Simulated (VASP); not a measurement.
A run of VASP 6.6.1 is set up as follows.

Contents of INCAR:

```
SYSTEM = Rb
PREC = Accurate
ENCUT = 500
EDIFF = 1E-7
ISMEAR = -1
SIGMA = 0.1
LREAL = .False.
LASPH = .True.
NELM = 120
ALGO = Normal
ISIF = 8
LWAVE = .False.
LCHARG = .False.
GGA = PS
IBRION = 2
NSW = 80
EDIFFG = -0.03
GGA_COMPAT = .False.
NELMIN = 4
```

File KPOINTS:

```
regular mesh
0
Gamma
  6 6 6
  0 0 0
```

File POSCAR:

```
Rb
1.0
   -2.8025000000      2.8025000000      2.8025000000
    2.8025000000     -2.8025000000      2.8025000000
    2.8025000000      2.8025000000     -2.8025000000
Rb
1
Direct
    0.0000000000      0.0000000000      0.0000000000
```

Potentials or basis: VASP PAW PBE potentials, release 64 (Rb_sv).

Run with:

```bash
$ cat potpaw_PBE.64/Rb_sv/POTCAR > POTCAR
$ mpirun -np 1 vasp_std > vasp.out
```

What does it give for the band gap on the k mesh?

Zero (an odd number of electrons rules out a gap without spin polarisation).

Final structure:
```
Rb
1.0
    -2.80250    2.80250    2.80250
     2.80250   -2.80250    2.80250
     2.80250    2.80250   -2.80250
Rb
1
Cartesian
  0.0000 0.0000 0.0000
```

The PBEsol cell relaxation behind this needed 8.2 s of wall time on one MPI rank of Intel Xeon 8481C. The host was shared, so the time is rough.
